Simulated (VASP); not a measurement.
The system is BP.

```xyz
2
Lattice="-0.0703 2.2887 2.2887 2.2887 -0.0703 2.2887 2.2887 2.2887 -0.0703" Properties=species:S:1:pos:R:3 pbc="T T T"
B    -0.0044   -0.0044   -0.0044
P     1.1311    1.1311    1.1311
```

This cell differs from its parent crystal: epitaxial 111 strain +4.0%.

Base run:

- Program: VASP 6.6.1
- Functional: r2SCAN
- Potentials or basis: VASP PAW PBE potentials, release 64 (B, P)
- Cutoff: 520 eV
- k mesh: 10 × 10 × 10
- Occupations: gaussian, width 0.01 eV
- Spin: no spin polarisation

Its results: band gap on the k mesh 1.31 eV (least direct gap 3.13 eV); pressure -10.8 GPa; largest force 0.003 eV/Å.

Question: The run is repeated on the same cell with these changes: functional from r2SCAN to PBE; occupations from gaussian, width 0.01 eV to fermi-dirac, width 0.02 eV. What comes out?

Answer: Band gap on the k mesh 1.12 eV (least direct gap 2.91 eV); pressure -9.1 GPa; largest force 0.033 eV/Å.

Caveats: the cell stands under tension; the PAW data sets were made with another functional, which shifts forces and pressure a little (at least some runs).

A k mesh can miss the band edges.

Wall-clock times with 2 atoms in the input: PBE single point, 28 s; r2SCAN single point, 77 s. They ran on one MPI rank of Intel Xeon 8259CL. Launch command: `mpirun -np 1 vasp_std > vasp.out`. Each time covers all that its run computed. The hosts were shared with other jobs, which can slow a run.
